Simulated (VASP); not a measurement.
# Bi2Te3 (R3m) in VASP: notebook

Runs on Bi2Te3. Level: LDA. Tasks: single point.

Program: VASP 6.6.1. These are calculated values, not measurements. Logs are shortened: lines on timing, memory, paths and dates and some standing lists are left out, and cuts for length are marked.

**1. The cell of the first run**

Symmetry: R3m, No. 160, trigonal system. The conventional cell has a = 4.296 Å, b = 4.296 Å, c = 29.022 Å, α = 90.00°, β = 90.00°, γ = 120.00°. Bi (site symmetry 3m) has 3 Te at 2.94 Å and 3 Bi at 3.33 Å within 3.9 Å. Within 4.6 Å of Bi (site symmetry 3m) lie 9 Te at 3.18 to 4.55 Å and 9 Bi at 3.33 to 4.30 Å. Te (site symmetry 3m) has 6 Te at 2.96 to 3.35 Å within 3.9 Å. Te (site symmetry 3m) has 3 Bi at 2.94 Å and 3 Te at 3.35 Å within 3.9 Å. Te (site symmetry 3m) has 3 Te at 2.96 Å and 3 Bi at 3.18 Å within 3.9 Å.

**2. Single point, LDA**

The input, INCAR:

```
SYSTEM = Bi2Te3
PREC = Accurate ; ENCUT = 520
EDIFF = 1E-6 ; ISMEAR = -1
SIGMA = 0.1 ; LREAL = .False.
LASPH = .True. ; NELM = 80
ALGO = Normal ; ISIF = 2
LWAVE = .False. ; LCHARG = .False.
NBANDS = 32
```

The input, KPOINTS:

```
regular mesh
0
Gamma
  5 5 5
  0 0 0
```

The input, POSCAR:

```
Bi2Te3
1.0
    2.1479624227      1.2401266154      9.6740171823
   -2.1479624227      1.2401266154      9.6740171823
    0.0000000000     -2.4802532307      9.6740171823
Bi Te
2 3
Direct
    0.1880000000      0.1880000000      0.1880000000
    0.5980000000      0.5980000000      0.5980000000
    0.3890000000      0.3890000000      0.3890000000
    0.8000000000      0.8000000000      0.8000000000
    0.0000000000      0.0000000000      0.0000000000
```

Potentials or basis: VASP PAW LDA potentials, release 64 (Bi_d, Te).

On the command line:

```bash
> cat potpaw_LDA.64/Bi_d/POTCAR potpaw_LDA.64/Te/POTCAR > POTCAR
> mpirun -np 1 vasp_std > vasp.out
```

OUTCAR:

```text
SYSTEM = Bi2Te3
   PREC = Accurate
   ENCUT = 520
   EDIFF = 1E-6
   ISMEAR = -1
   LREAL = .False.
   LASPH = .True.
   NELM = 80
   ISIF = 2

 ion  position               nearest neighbor table
   1  0.188  0.188  0.188-   4 2.94   4 2.94   4 2.94   2 3.33   2 3.33   2 3.33
   2  0.598  0.598  0.598-   5 3.18   5 3.18   5 3.18   1 3.33   1 3.33   1 3.33
   3  0.389  0.389  0.389-   5 2.96   5 2.96   5 2.96   4 3.35   4 3.35   4 3.35
   4  0.800  0.800  0.800-   1 2.94   1 2.94   1 2.94   3 3.35   3 3.35   3 3.35
   5  0.000  0.000  0.000-   3 2.96   3 2.96   3 2.96   2 3.18   2 3.18   2 3.18

  LATTYP: Found a trigonal (rhomboedric) cell.
 ALAT       =     9.9869046774
 COS(alpha) =     0.9074829993

  Lattice vectors:

 A1 = (   2.1479624227,   1.2401266154,   9.6740171823)
 A2 = (  -2.1479624227,   1.2401266154,   9.6740171823)
 A3 = (   0.0000000000,  -2.4802532307,   9.6740171823)

Analysis of symmetry for initial positions (statically):
=====================================================================
 Subroutine PRICEL returns:
 Original cell was already a primitive cell.

 Routine SETGRP: Setting up the symmetry group for a
 trigonal (rhombohedral) supercell.

 Subroutine GETGRP returns: Found  6 space group operations
 (whereof  6 operations were pure point group operations)
 out of a pool of 12 trial point group operations.

The static configuration has the point symmetry C_3v.

Analysis of symmetry for dynamics (positions and initial velocities):
=====================================================================
 Subroutine PRICEL returns:
 Original cell was already a primitive cell.

 Routine SETGRP: Setting up the symmetry group for a
 trigonal (rhombohedral) supercell.

 Subroutine GETGRP returns: Found  6 space group operations
 (whereof  6 operations were pure point group operations)
 out of a pool of 12 trial point group operations.

The dynamic configuration has the point symmetry C_3v.

 Subroutine INISYM returns: Found  6 space group operations
 (whereof  6 operations are pure point group operations),
 and found     1 'primitive' translations

----------------------------------------------------------------------------------------

                                     Primitive cell

  volume of cell :     154.6147

  direct lattice vectors                    reciprocal lattice vectors
     2.147962423  1.240126615  9.674017182     0.232778746  0.134394879  0.034456558
    -2.147962423  1.240126615  9.674017182    -0.232778746  0.134394879  0.034456558
     0.000000000 -2.480253231  9.674017182     0.000000000 -0.268789758  0.034456558

  length of vectors
     9.986904677  9.986904677  9.986904652     0.270989267  0.270989267  0.270989278

  position of ions in fractional coordinates (direct lattice)
     0.188000000  0.188000000  0.188000000
     0.598000000  0.598000000  0.598000000
     0.389000000  0.389000000  0.389000000
     0.800000000  0.800000000  0.800000000
     0.000000000  0.000000000  0.000000000

  ion indices of the primitive-cell ions
   primitive index   ion index
                 1           1
                 2           2
                 3           3
                 4           4
                 5           5

----------------------------------------------------------------------------------------

 KPOINTS: regular mesh

Automatic generation of k-mesh.
 Grid dimensions read from file:
 generate k-points for:    5    5    5

 Generating k-lattice:

  Cartesian coordinates                     Fractional coordinates (reciprocal lattice)
     0.046555749  0.026878976  0.006891312     0.200000000  0.000000000  0.000000000
    -0.046555749  0.026878976  0.006891312     0.000000000  0.200000000  0.000000000
     0.000000000 -0.053757952  0.006891312     0.000000000  0.000000000  0.200000000

  Length of vectors
     0.054197853  0.054197853  0.054197856

  Shift w.r.t. Gamma in fractional coordinates (k-lattice)
     0.000000000  0.000000000  0.000000000

 Subroutine IBZKPT returns following result:
 ===========================================

 Found     19 irreducible k-points:

 Following reciprocal coordinates:
            Coordinates               Weight
  0.000000  0.000000  0.000000      1.000000
  0.200000  0.000000  0.000000      6.000000
  0.400000  0.000000  0.000000      6.000000
  0.200000  0.200000  0.000000      6.000000
  0.400000  0.200000  0.000000     12.000000
 -0.400000  0.200000 -0.000000     12.000000
[... 11 lines left out ...]
  0.400000  0.400000  0.400000      2.000000
 -0.400000  0.400000  0.400000      6.000000
   k-points           NKPTS =     19   k-points in BZ     NKDIM =     19   number of bands    NBANDS=     32
   number of dos      NEDOS =    301   number of ions     NIONS =      5
   total plane-waves  NPLWV = 512000
   dimension x,y,z NGX =    80 NGY =   80 NGZ =   80
   dimension x,y,z NGXF=   160 NGYF=  160 NGZF=  160
   ions per type =               2   3
   NGX,Y,Z   is equivalent  to a cutoff of  13.32, 13.32, 13.32 a.u.
   NGXF,Y,Z  is equivalent  to a cutoff of  26.63, 26.63, 26.63 a.u.
 SYSTEM =  Bi2Te3
   PREC   = accura    normal or accurate (medium, high low for compatibility)
   ISTART =      0    job   : 0-new  1-cont  2-samecut
   ICHARG =      2    charge: 1-file 2-atom 10-const
   ISPIN  =      1    spin polarized calculation?
   LNONCOLLINEAR =      F non collinear calculations
   LSORBIT =      F    spin-orbit coupling
   LASPH  =      T    aspherical Exc in radial PAW
   ENCUT  =  520.0 eV  38.22 Ry    6.18 a.u.  18.57 18.57 18.57*2*pi/ulx,y,z
   NELM   =     80;   NELMIN=  2; NELMDL= -5     # of ELM steps
   EDIFF  = 0.1E-05   stopping-criterion for ELM
   LREAL  =      F    real-space projection
   EDIFFG = 0.1E-04   stopping-criterion for IOM
   NSW    =      0    number of steps for IOM
   IBRION =     -1    ionic relax: 0-MD 1-quasi-New 2-CG
   NFREE  =      0    steps in history (QN), initial steepest desc. (CG)
   ISIF   =      2    stress and relaxation
   ISYM   =      2    0-nonsym 1-usesym 2-fastsym
   POTIM  = 0.5000    time-step for ionic-motion
   TEBEG  =    0.0;   TEEND  =   0.0 temperature during run
   PSTRESS=    0.0 pullay stress
   NELECT =      48.0000    total number of electrons
   NUPDOWN=      -1.0000    fix difference up-down
   EMIN   =  10.00;   EMAX   =-10.00  energy-range for DOS
   EFERMI =   0.00;   METHOD = LEGACY
   ISMEAR =    -1;   SIGMA  =   0.10  broadening in eV -4-tet -1-fermi 0-gaus
   EFERMI_NEDOS =   21; number of points for ismear=-14 and -15
   IALGO  =     38    algorithm
   IMIX   =      4    mixing-type and parameters
     AMIX     =   0.40;   BMIX     =  1.00
     AMIX_MAG =   1.60;   BMIX_MAG =  1.00
  volume/ion in A,a.u.               =      30.92       208.68
  Fermi-wavevector in a.u.,A,eV,Ry     =   1.108507  2.094774 16.718662  1.228787
  Thomas-Fermi vector in A             =   2.245035
   LORBIT       =      0    0 simple, 1 ext, 2 COOP (PROOUT), +10 PAW based schemes
   GGA     = CA    functional components
   LHFCALC =     F    Hartree Fock is set to
   AEXX    =    0.0000 exact exchange contribution
   IVDW    =     0    specifies the selected vdW correction
   LEPSILON=     F    determine dielectric tensor
   LRPA    =     F    only Hartree local field effects (RPA)
 non-spin polarized calculation
  energy-cutoff  :      520.00
  volume of cell :      154.61
 maximum number of plane-waves:      4180
 NGX is ok and might be reduce to    80

 number of electron      48.0000000 magnetization

 Free energy of the ion-electron system (eV)
  ---------------------------------------------------
  ext. energy  EPLUGINS =         0.00000000
  ---------------------------------------------------
  free energy    TOTEN  =       -20.20969976 eV

  energy without entropy =      -20.15410892  energy(sigma->0) =      -20.18190434

 E-fermi :   7.3556     XC(G=0): -10.0014

 val. band max:        7.3107647060   @ k =   0.0000   0.0000   0.0000
 cond. band min:       7.4649511065   @ k =   0.4000   0.0000   0.0000
 fundamental gap:      0.1541864005
 Fermi energy:         7.3556091480

 k-point     1 :       0.0000    0.0000    0.0000
  band No.  band energies     occupation
      1     -15.8553      2.00000
      2     -15.8553      2.00000
      3     -15.8121      2.00000
      4     -15.8121      2.00000
      5     -15.8058      2.00000
      6     -15.1838      2.00000
[... 24 lines left out ...]
     31      11.8022      0.00000
     32      12.0939      0.00000

 k-point     2 :       0.2000    0.0000    0.0000
  band No.  band energies     occupation
      1     -15.8580      2.00000
      2     -15.8507      2.00000
      3     -15.8141      2.00000
      4     -15.8103      2.00000
      5     -15.8016      2.00000
      6     -15.1882      2.00000
[... 24 lines left out ...]
     31      10.9136      0.00000
     32      12.2335      0.00000

 k-point     3 :       0.4000    0.0000    0.0000
  band No.  band energies     occupation
      1     -15.8628      2.00000
      2     -15.8450      2.00000
      3     -15.8174      2.00000
      4     -15.8055      2.00000
      5     -15.7940      2.00000
      6     -15.1998      2.00000
[... 24 lines left out ...]
     31      11.4405      0.00000
     32      11.7788      0.00000

 k-point     4 :       0.2000    0.2000    0.0000
  band No.  band energies     occupation
      1     -15.8579      2.00000
      2     -15.8507      2.00000
      3     -15.8141      2.00000
      4     -15.8103      2.00000
      5     -15.8015      2.00000
      6     -15.1882      2.00000
[... 479 lines left out ...]
     31      11.7478      0.00000
     32      12.3429      0.00000

 k-point    18 :       0.4000    0.4000    0.4000
  band No.  band energies     occupation
      1     -15.8553      2.00000
      2     -15.8553      2.00000
      3     -15.8121      2.00000
      4     -15.8121      2.00000
      5     -15.8058      2.00000
      6     -15.1837      2.00000
[... 24 lines left out ...]
     31      11.7830      0.00000
     32      12.3830      0.00000

 k-point    19 :      -0.4000    0.4000    0.4000
  band No.  band energies     occupation
      1     -15.8580      2.00000
      2     -15.8507      2.00000
      3     -15.8141      2.00000
      4     -15.8103      2.00000
      5     -15.8015      2.00000
      6     -15.1882      2.00000
[... 24 lines left out ...]
     31      11.3665      0.00000
     32      11.7870      0.00000

------------------------ aborting loop because EDIFF is reached ----------------------------------------

  FORCE on cell =-STRESS in cart. coord.  units (eV):
  Direction    XX          YY          ZZ          XY          YZ          ZX
  --------------------------------------------------------------------------------------
  -------------------------------------------------------------------------------------
  Total        3.0990859      3.0990856      2.4077112     -0.0000000      0.0000000      0.0000000
  in kB       32.1139249     32.1139214     24.9496331     -0.0000000      0.0000000      0.0000000
  external PRESSURE =      29.7258264 kB  Pullay stress =       0.0000000 kB

 VOLUME and BASIS-vectors are now :
 -----------------------------------------------------------------------------
  energy-cutoff  :      520.00
  volume of cell :      154.61
      direct lattice vectors                 reciprocal lattice vectors
     2.147962423  1.240126615  9.674017182     0.232778746  0.134394879  0.034456558
    -2.147962423  1.240126615  9.674017182    -0.232778746  0.134394879  0.034456558
     0.000000000 -2.480253231  9.674017182     0.000000000 -0.268789758  0.034456558

 POSITION                                       TOTAL-FORCE (eV/Angst)
 -----------------------------------------------------------------------------------
      0.00000      0.00000      5.45615         0.000000      0.000000      1.291300
      0.00000      0.00000     17.35519         0.000000      0.000000      0.394811
      0.00000      0.00000     11.28958         0.000000      0.000000      1.231932
      0.00000      0.00000     23.21764         0.000000     -0.000000     -1.315516
      0.00000      0.00000      0.00000         0.000000     -0.000000     -1.602528
 -----------------------------------------------------------------------------------
    total drift:                                0.000000      0.000001      0.001611

  FREE ENERGIE OF THE ION-ELECTRON SYSTEM (eV)
  ---------------------------------------------------
  free  energy   TOTEN  =       -20.2096997627 eV

  energy  without entropy=      -20.1541089201  energy(sigma->0) =      -20.18190434
```

Run time: 4.3 min. Hardware: 1 thread of Intel Xeon 6975P-C (Granite Rapids), shared host; peak memory 0.68 GiB.

What came out:

```yaml
Free_energy: -20.2097 eV
Pressure: 3.0 GPa
Largest_force: 1.603 eV/Å
Band_gap_on_the_k_mesh: 0.01 eV (least direct gap 0.34 eV)
```

Forces in eV/Å, atoms in the order of the input:
```
Bi   0.000  0.000  1.291
Bi   0.000  0.000  0.395
Te   0.000  0.000  1.232
Te   0.000  0.000 -1.316
Te   0.000  0.000 -1.603
```

Levels at points of the mesh, in eV from the valence-band top:
| k point | band 22 | band 23 | band 24 | band 25 | band 26 | band 27 |
| --- | --- | --- | --- | --- | --- | --- |
| (0.00, 0.00, 0.00) | -0.51 | -0.51 | -0.39 | 0.01 | 0.27 | 0.27 |

Caveat: the smearing spreads over this small gap; spin-orbit coupling is left out, which moves the levels of the heavy elements; forces of over 1 eV/Å act on the atoms, so gaps and moduli don't describe the material at rest. A k mesh can miss the band edges.

(Part 1 of 2 ends here.)

The gap in the log of VASP goes by the Fermi energy; the results here count the filled bands.